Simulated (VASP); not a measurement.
# Si3N4 (P6_3/m) in VASP: a series of runs

Runs on Si3N4. Level: PBE. Tasks: relaxation of the atoms.

Everything below comes from runs of VASP 6.6.1. Logs are shortened: lines on timing, memory, paths and dates and some standing lists are left out, and cuts for length are marked.

### 1 The cell of the first run

Symmetry: P6_3/m, No. 176, hexagonal system. Conventional cell: a = 7.608 Å, b = 7.608 Å, c = 2.911 Å, α = 90.00°, β = 90.00°, γ = 120.00°. Si (site symmetry m) has 4 N at 1.73 to 1.74 Å within 2.3 Å. Within 2.3 Å of N (site symmetry m) lie 3 Si at 1.74 Å. N (site symmetry -6) has 3 Si at 1.73 Å within 2.3 Å.

### 2 Relaxation of the atoms, PBE

Input file INCAR:

```
SYSTEM = Si3N4
PREC = Accurate
ENCUT = 520
EDIFF = 1E-7
ISMEAR = 0
SIGMA = 0.01
LREAL = .False.
LASPH = .True.
NELM = 80
ALGO = Normal
ISIF = 2
LWAVE = .False.
LCHARG = .False.
GGA = PE
IBRION = 2
NSW = 80
EDIFFG = -0.002
```

Input file KPOINTS:

```
regular mesh
0
Gamma
  3 3 7
  0 0 0
```

Input file POSCAR:

```
Si3N4
1.0
    7.6080000000      0.0000000000      0.0000000000
   -3.8040000000      6.5887213000      0.0000000000
    0.0000000000      0.0000000000      2.9110000000
Si N
6 8
Direct
    0.7684770000      0.1745570000      0.2500000000
    0.5939200000      0.7684770000      0.7500000000
    0.8254430000      0.5939200000      0.2500000000
    0.2315230000      0.8254430000      0.7500000000
    0.4060800000      0.2315230000      0.2500000000
    0.1745570000      0.4060800000      0.7500000000
    0.0305000000      0.3302400000      0.2500000000
    0.7002600000      0.0305000000      0.7500000000
    0.6697600000      0.7002600000      0.2500000000
    0.9695000000      0.6697600000      0.7500000000
    0.2997400000      0.9695000000      0.2500000000
    0.3302400000      0.2997400000      0.7500000000
    0.6666666667      0.3333333333      0.2500000000
    0.3333333333      0.6666666667      0.7500000000
```

Potentials or basis: VASP PAW PBE potentials, release 64 (Si, N).

Started as:

```console
$ cat potpaw_PBE.64/Si/POTCAR potpaw_PBE.64/N/POTCAR > POTCAR
$ mpirun -np 1 vasp_std > vasp.out
```

OUTCAR:

```text
SYSTEM = Si3N4
   PREC = Accurate
   ENCUT = 520
   EDIFF = 1E-7
   ISMEAR = 0
   LREAL = .False.
   LASPH = .True.
   NELM = 80
   ISIF = 2
   GGA = PE
   IBRION = 2
   NSW = 80
   EDIFFG = -0.002

 ion  position               nearest neighbor table
   1  0.768  0.175  0.250-  13 1.73   7 1.74   8 1.74   8 1.74   5 3.00   3 3.00   6 3.05   6 3.05
                             2 3.05   2 3.05
   2  0.594  0.768  0.750-  14 1.73   8 1.74   9 1.74   9 1.74   4 3.00   6 3.00   3 3.05   3 3.05
                             1 3.05   1 3.05
   3  0.825  0.594  0.250-  13 1.73   9 1.74  10 1.74  10 1.74   5 3.00   1 3.00   2 3.05   2 3.05
                             4 3.05   4 3.05
   4  0.232  0.825  0.750-  14 1.73  10 1.74  11 1.74  11 1.74   2 3.00   6 3.00   3 3.05   3 3.05
                             5 3.05   5 3.05
   5  0.406  0.232  0.250-  13 1.73  11 1.74  12 1.74  12 1.74   1 3.00   3 3.00   6 3.05   6 3.05
                             4 3.05   4 3.05
   6  0.175  0.406  0.750-  14 1.73  12 1.74   7 1.74   7 1.74   2 3.00   4 3.00   5 3.05   5 3.05
                             1 3.05   1 3.05
   7  0.031  0.330  0.250-   1 1.74   6 1.74   6 1.74
   8  0.700  0.031  0.750-   2 1.74   1 1.74   1 1.74
   9  0.670  0.700  0.250-   3 1.74   2 1.74   2 1.74
  10  0.969  0.670  0.750-   4 1.74   3 1.74   3 1.74
  11  0.300  0.969  0.250-   5 1.74   4 1.74   4 1.74
  12  0.330  0.300  0.750-   6 1.74   5 1.74   5 1.74
  13  0.667  0.333  0.250-   5 1.73   1 1.73   3 1.73
  14  0.333  0.667  0.750-   2 1.73   4 1.73   6 1.73

  LATTYP: Found a hexagonal cell.
 ALAT       =     7.6080000000
 C/A-ratio  =     0.3826235542

  Lattice vectors:

 A1 = (   7.6080000000,   0.0000000000,   0.0000000000)
 A2 = (  -3.8040000000,   6.5887213000,   0.0000000000)
 A3 = (   0.0000000000,   0.0000000000,   2.9110000000)

Analysis of symmetry for initial positions (statically):
=====================================================================
 Subroutine PRICEL returns:
 Original cell was already a primitive cell.

 Routine SETGRP: Setting up the symmetry group for a
 hexagonal supercell.

 Subroutine GETGRP returns: Found 12 space group operations
 (whereof  6 operations were pure point group operations)
 out of a pool of 24 trial point group operations.

The static configuration has the point symmetry S_6 .
 The point group associated with its full space group is C_6h.

Analysis of symmetry for dynamics (positions and initial velocities):
=====================================================================
 Subroutine PRICEL returns:
 Original cell was already a primitive cell.

 Routine SETGRP: Setting up the symmetry group for a
 hexagonal supercell.

 Subroutine GETGRP returns: Found 12 space group operations
 (whereof  6 operations were pure point group operations)
 out of a pool of 24 trial point group operations.

The dynamic configuration has the point symmetry S_6 .
 The point group associated with its full space group is C_6h.

 Subroutine INISYM returns: Found 12 space group operations
 (whereof  6 operations are pure point group operations),
 and found     1 'primitive' translations

----------------------------------------------------------------------------------------

                                     Primitive cell

  volume of cell :     145.9197

  direct lattice vectors                    reciprocal lattice vectors
     7.608000000  0.000000000  0.000000000     0.131440589  0.075887259  0.000000000
    -3.804000000  6.588721300  0.000000000     0.000000000  0.151774518  0.000000000
     0.000000000  0.000000000  2.911000000     0.000000000  0.000000000  0.343524562

  length of vectors
     7.608000000  7.608000024  2.911000000     0.151774519  0.151774518  0.343524562

  position of ions in fractional coordinates (direct lattice)
     0.768477000  0.174557000  0.250000000
     0.593920000  0.768477000  0.750000000
     0.825443000  0.593920000  0.250000000
     0.231523000  0.825443000  0.750000000
     0.406080000  0.231523000  0.250000000
[... 48 lines left out ...]
   EFERMI_NEDOS =   21; number of points for ismear=-14 and -15
   IALGO  =     38    algorithm
   IMIX   =      4    mixing-type and parameters
     AMIX     =   0.40;   BMIX     =  1.00
     AMIX_MAG =   1.60;   BMIX_MAG =  1.00
  volume/ion in A,a.u.               =      10.42        70.34
  Fermi-wavevector in a.u.,A,eV,Ry     =   1.243837  2.350511 21.049995  1.547131
  Thomas-Fermi vector in A             =   2.378130
   LORBIT       =      0    0 simple, 1 ext, 2 COOP (PROOUT), +10 PAW based schemes
   GGA     = PE    functional components
   LHFCALC =     F    Hartree Fock is set to
   AEXX    =    0.0000 exact exchange contribution
   IVDW    =     0    specifies the selected vdW correction
   LEPSILON=     F    determine dielectric tensor
   LRPA    =     F    only Hartree local field effects (RPA)
 conjugate gradient relaxation of ions
 non-spin polarized calculation
 Gauss-broadening in eV      SIGMA  =   0.01
  energy-cutoff  :      520.00
  volume of cell :      145.92
 maximum number of plane-waves:      3965
 NGX is ok and might be reduce to    60

--------------------------------------- Ionic step        1  -------------------------------------------

 number of electron      63.9999992 magnetization

 Free energy of the ion-electron system (eV)
  ---------------------------------------------------
  ext. energy  EPLUGINS =         0.00000000
  ---------------------------------------------------
  free energy    TOTEN  =      -114.50269166 eV

  energy without entropy =     -114.50269166  energy(sigma->0) =     -114.50269166

------------------------ aborting loop because EDIFF is reached ----------------------------------------

  FORCE on cell =-STRESS in cart. coord.  units (eV):
  Direction    XX          YY          ZZ          XY          YZ          ZX
  --------------------------------------------------------------------------------------
  -------------------------------------------------------------------------------------
  Total        4.3592038      4.3592038      3.8462738     -0.0000001      0.0000000      0.0000000
  in kB       47.8634401     47.8634405     42.2315409     -0.0000006      0.0000000      0.0000000
  external PRESSURE =      45.9861405 kB  Pullay stress =       0.0000000 kB
[... 125 lines left out ...]
  FREE ENERGIE OF THE ION-ELECTRON SYSTEM (eV)
  ---------------------------------------------------
  free  energy   TOTEN  =      -114.5029925915 eV

  energy  without entropy=     -114.5029925915  energy(sigma->0) =     -114.50299259

[... ionic steps 4 to 10 ...]

--------------------------------------- Ionic step       11  -------------------------------------------

 number of electron      63.9999992 magnetization

------------------------ aborting loop because EDIFF is reached ----------------------------------------

  FORCE on cell =-STRESS in cart. coord.  units (eV):
  Direction    XX          YY          ZZ          XY          YZ          ZX
  --------------------------------------------------------------------------------------
  -------------------------------------------------------------------------------------
  Total        4.2847315      4.2847315      3.7845333     -0.0000000     -0.0000000      0.0000000
  in kB       47.0457446     47.0457450     41.5536393     -0.0000005     -0.0000000      0.0000000
  external PRESSURE =      45.2150430 kB  Pullay stress =       0.0000000 kB
[... 81 lines left out ...]
  energy  without entropy=     -114.5033255270  energy(sigma->0) =     -114.50332553

--------------------------------------- Ionic step       13  -------------------------------------------

 number of electron      63.9999992 magnetization

 Free energy of the ion-electron system (eV)
  ---------------------------------------------------
  ext. energy  EPLUGINS =         0.00000000
  ---------------------------------------------------
  free energy    TOTEN  =      -114.50332660 eV

  energy without entropy =     -114.50332660  energy(sigma->0) =     -114.50332660

 E-fermi :   6.8037     XC(G=0): -10.7979

 val. band max:        6.7457214469   @ k =   0.0000   0.0000   0.1429
 cond. band min:      11.0411843186   @ k =   0.0000   0.0000   0.0000
 fundamental gap:      4.2954628717
 Fermi energy:         6.8036804113

 k-point     1 :       0.0000    0.0000    0.0000
  band No.  band energies     occupation
      1     -11.4622      2.00000
      2     -10.0025      2.00000
      3     -10.0025      2.00000
      4      -9.3609      2.00000
      5      -9.2310      2.00000
      6      -9.2310      2.00000
[... 546 lines left out ...]
  FREE ENERGIE OF THE ION-ELECTRON SYSTEM (eV)
  ---------------------------------------------------
  free  energy   TOTEN  =      -114.5033265963 eV

  energy  without entropy=     -114.5033265963  energy(sigma->0) =     -114.50332660

 reached required accuracy - stopping structural energy minimisation
```

Wall time 4.1 min (1 thread of Intel Xeon 6975P-C (Granite Rapids), shared host); peak memory 0.3 GiB.

Results:

```
Free energy               : -114.5033 eV
Energy gained by relaxing : 0.0 meV/atom
Ionic steps               : 13
Pressure after relaxing   : 4.5 GPa
Band gap on the k mesh    : 4.30 eV (least direct gap 4.50 eV)
```

Step by step:
```
step  energy change (eV)  largest force (eV/Å)  pressure (GPa)
   1              0.0000                0.0346            4.60
   2             -0.0003                0.0336            4.59
   3             -0.0003                0.0407            4.59
   4             -0.0005                0.0127            4.58
   5             -0.0005                0.0168            4.57
   6             -0.0005                0.0095            4.56
   7             -0.0005                0.0169            4.55
   8             -0.0006                0.0140            4.55
   9             -0.0006                0.0055            4.53
  10             -0.0006                0.0116            4.50
  11             -0.0006                0.0029            4.52
  12             -0.0006                0.0028            4.52
  13             -0.0006                0.0017            4.52
```

Final structure:
```
CELL_PARAMETERS angstrom
7.60800 0.00000 0.00000
-3.80400 6.58872 0.00000
0.00000 0.00000 2.91100
ATOMIC_POSITIONS crystal
Si 0.76779 0.17388 0.25000
Si 0.59391 0.76779 0.75000
Si 0.82612 0.59391 0.25000
Si 0.23221 0.82612 0.75000
Si 0.40609 0.23221 0.25000
Si 0.17388 0.40609 0.75000
N 0.02985 0.32970 0.25000
N 0.70015 0.02985 0.75000
N 0.67030 0.70015 0.25000
N 0.97015 0.67030 0.75000
N 0.29985 0.97015 0.25000
N 0.32970 0.29985 0.75000
N 0.66667 0.33333 0.25000
N 0.33333 0.66667 0.75000
```

Levels at points of the mesh, in eV from the valence-band top:
| k point | band 28 | band 29 | band 30 | band 31 | band 32 | band 33 | band 34 | band 35 | band 36 | band 37 |
| --- | --- | --- | --- | --- | --- | --- | --- | --- | --- | --- |
| (0.00, 0.00, 0.00) | -1.29 | -1.29 | -0.47 | -0.39 | -0.20 | 4.30 | 4.74 | 4.87 | 4.87 | 5.21 |

A k mesh can miss the band edges. Expect the measured gap to be larger: semilocal functionals such as PBE lack the derivative discontinuity.

### 3 Relaxation of the atoms, PBE

This run uses another cell than the first one, of 10.84 Å³/atom.

Input file INCAR:

```
ALGO = Normal ; EDIFF = 1E-7
EDIFFG = -0.002 ; ENCUT = 520
GGA = PE ; IBRION = 2
ISIF = 2 ; ISMEAR = 0
LASPH = T ; LCHARG = F
LREAL = F ; LWAVE = F
NELM = 80 ; NSW = 80
PREC = Accurate ; SIGMA = 0.01
```

Input file KPOINTS:

```
k-points
0
Gamma
  3 3 7
```

POSCAR, as its differences from that of step 2:

```diff
@@ -2,5 +2,5 @@
 1.0
-    7.6080000000      0.0000000000      0.0000000000
-   -3.8040000000      6.5887213000      0.0000000000
-    0.0000000000      0.0000000000      2.9110000000
+    7.7753000000      0.0000000000      0.0000000000
+   -3.8876500000      6.7336073000      0.0000000000
+    0.0000000000      0.0000000000      2.8993000000
 Si N
```

Potentials or basis: VASP PAW PBE potentials, release 64 (Si, N).

Started as:

```console
$ cat potpaw_PBE.64/Si/POTCAR potpaw_PBE.64/N/POTCAR > POTCAR
$ mpirun -np 1 vasp_std > vasp.out
```

Run time: 5.1 min. Hardware: 1 thread of Intel Xeon 6975P-C (Granite Rapids), shared host; peak memory 0.3 GiB.

The run converged. Its results:

```
Free energy               : -114.4325 eV
Energy gained by relaxing : 1.2 meV/atom
Ionic steps               : 13
Pressure after relaxing   : -4.5 GPa
Band gap on the k mesh    : 4.34 eV (least direct gap 4.52 eV)
```

Stress tensor (GPa, compression positive):
```
-7.57  0.00  0.00
 0.00 -7.57  0.00
 0.00  0.00  1.77
```

The path:
```tsv
step	energy change (eV)	largest force (eV/Å)	pressure (GPa)
1	0.0000	0.4291	-4.44
2	0.0233	0.6346	-4.63
3	-0.0154	0.0345	-4.56
4	-0.0159	0.0282	-4.55
5	-0.0162	0.0386	-4.53
6	-0.0165	0.0236	-4.51
7	-0.0165	0.0186	-4.50
8	-0.0166	0.0148	-4.49
9	-0.0168	0.0041	-4.47
10	-0.0168	0.0032	-4.46
11	-0.0168	0.0025	-4.45
12	-0.0168	0.0029	-4.45
13	-0.0168	0.0005	-4.45
```

Final structure:
```
Si N
1.0
     7.77530    0.00000    0.00000
    -3.88765    6.73361    0.00000
     0.00000    0.00000    2.89930
Si N
6 8
Direct
  0.76989 0.17677 0.25000
  0.59312 0.76989 0.75000
  0.82323 0.59312 0.25000
  0.23011 0.82323 0.75000
  0.40688 0.23011 0.25000
  0.17677 0.40688 0.75000
  0.03069 0.33029 0.25000
  0.70039 0.03069 0.75000
  0.66971 0.70039 0.25000
  0.96931 0.66971 0.75000
  0.29961 0.96931 0.25000
  0.33029 0.29961 0.75000
  0.66667 0.33333 0.25000
  0.33333 0.66667 0.75000
```

Levels at points of the mesh, in eV from the valence-band top:
| k point | band 30 | band 31 | band 32 | band 33 | band 34 | band 35 |
| --- | --- | --- | --- | --- | --- | --- |
| (0.00, 0.00, 0.00) | -0.43 | -0.27 | -0.04 | 4.48 | 4.55 | 4.94 |

A k mesh can miss the band edges. A hybrid or GW would open this gap; PBE tends to underestimate it.

### 4 Relaxation of the atoms, PBE

This run uses another cell than the first one, of 11.14 Å³/atom.

Input file INCAR:

```
SYSTEM = Si3N4
ALGO     = Normal         ! electronic algorithm
EDIFF    = 1E-6           ! SCF threshold, eV
EDIFFG   = -0.002         ! ionic threshold
ENCUT    = 520            ! plane-wave cutoff, eV
GGA      = PE             ! functional
IBRION   = 2              ! ionic algorithm
ISIF     = 2              ! what is computed and relaxed
ISMEAR   = 0              ! smearing method
LASPH    = .TRUE.         ! aspherical terms in the spheres
LCHARG   = .FALSE.        ! write CHGCAR
LREAL    = .FALSE.        ! projectors in reciprocal space
LWAVE    = .FALSE.        ! write WAVECAR
NELM     = 60             ! most SCF steps
NSW      = 80             ! ionic steps
PREC     = Accurate       ! precision mode
SIGMA    = 0.01           ! smearing width, eV
```

Input file KPOINTS:

```
k-points
0
G
  3 3 7
  0 0 0
```

POSCAR, as its differences from that of step 3:

```diff
@@ -2,5 +2,5 @@
 1.0
-    7.7753000000      0.0000000000      0.0000000000
-   -3.8876500000      6.7336073000      0.0000000000
-    0.0000000000      0.0000000000      2.8993000000
+    7.8607000000      0.0000000000      0.0000000000
+   -3.9303500000      6.8075659000      0.0000000000
+    0.0000000000      0.0000000000      2.9139000000
 Si N
```

Started as:

```console
$ cat potpaw_PBE.64/Si/POTCAR potpaw_PBE.64/N/POTCAR > POTCAR
$ mpirun -np 1 vasp_std > vasp.out
```

Run time: 4 min. Hardware: 1 thread of Intel Xeon 6975P-C (Granite Rapids), shared host; peak memory 0.3 GiB.

Results (log left out):

```
Free energy               : -114.2096 eV
Energy gained by relaxing : 1.7 meV/atom
Ionic steps               : 12
Pressure after relaxing   : -9.9 GPa
Band gap on the k mesh    : 4.17 eV (least direct gap 4.18 eV)
```

Stress tensor (GPa, compression positive):
```
-13.58   0.00   0.00
  0.00 -13.58   0.00
  0.00   0.00  -2.55
```

Step by step:
```csv
step,energy change (eV),largest force (eV/Å),pressure (GPa)
1,0.0000,0.4780,-9.96
2,0.0175,0.6004,-10.21
3,-0.0186,0.0612,-10.11
4,-0.0202,0.0518,-10.09
5,-0.0220,0.0744,-10.02
6,-0.0229,0.0437,-9.98
7,-0.0230,0.0332,-9.95
8,-0.0231,0.0326,-9.95
9,-0.0233,0.0245,-9.94
10,-0.0237,0.0043,-9.90
11,-0.0237,0.0055,-9.91
12,-0.0237,0.0013,-9.90
```

Final structure:
```cif
data_structure
_symmetry_space_group_name_H-M 'P 1'
_symmetry_Int_Tables_number 1
_cell_length_a 7.8607
_cell_length_b 7.8607
_cell_length_c 2.9139
_cell_angle_alpha 90.000
_cell_angle_beta 90.000
_cell_angle_gamma 120.000
_cell_volume 155.93
loop_
_atom_site_label
_atom_site_type_symbol
_atom_site_fract_x
_atom_site_fract_y
_atom_site_fract_z
_atom_site_occupancy
Si1 Si 0.77108 0.17803 0.25000 1
Si2 Si 0.59305 0.77108 0.75000 1
Si3 Si 0.82197 0.59305 0.25000 1
Si4 Si 0.22892 0.82197 0.75000 1
Si5 Si 0.40695 0.22892 0.25000 1
Si6 Si 0.17803 0.40695 0.75000 1
N1 N 0.03177 0.33062 0.25000 1
N2 N 0.70115 0.03177 0.75000 1
N3 N 0.66938 0.70115 0.25000 1
N4 N 0.96823 0.66938 0.75000 1
N5 N 0.29885 0.96823 0.25000 1
N6 N 0.33062 0.29885 0.75000 1
N7 N 0.66667 0.33333 0.25000 1
N8 N 0.33333 0.66667 0.75000 1
```

Levels at points of the mesh, in eV from the valence-band top:
| k point | band 28 | band 29 | band 30 | band 31 | band 32 | band 33 | band 34 | band 35 | band 36 | band 37 |
| --- | --- | --- | --- | --- | --- | --- | --- | --- | --- | --- |
| (0.00, 0.00, 0.00) | -1.23 | -1.23 | -0.45 | -0.22 | 0.00 | 4.18 | 4.53 | 4.84 | 4.84 | 4.86 |

A k mesh can miss the band edges. Expect the measured gap to be larger: semilocal functionals such as PBE lack the derivative discontinuity.

### 5 The runs side by side

```csv
cell,gap on the mesh (eV),pressure (GPa)
"atoms relaxed from a = 7.608, b = 7.608, c = 2.911 Å, angles 90.0, 90.0, 120.0°, 14 atoms",4.30,4.5
"atoms relaxed from a = 7.775, b = 7.775, c = 2.899 Å, angles 90.0, 90.0, 120.0°, 14 atoms",4.34,-4.5
"atoms relaxed from a = 7.861, b = 7.861, c = 2.914 Å, angles 90.0, 90.0, 120.0°, 14 atoms",4.17,-9.9
```

Alike in all rows: task relaxation of the atoms; level PBE; potentials or basis VASP PAW PBE potentials, release 64 (Si, N); no spin polarisation; k mesh 3 × 3 × 7; cutoff (eV) 520; smearing gaussian 0.01 eV.

Total energies depend on the potentials used, so only differences within one code and one set of settings carry meaning.
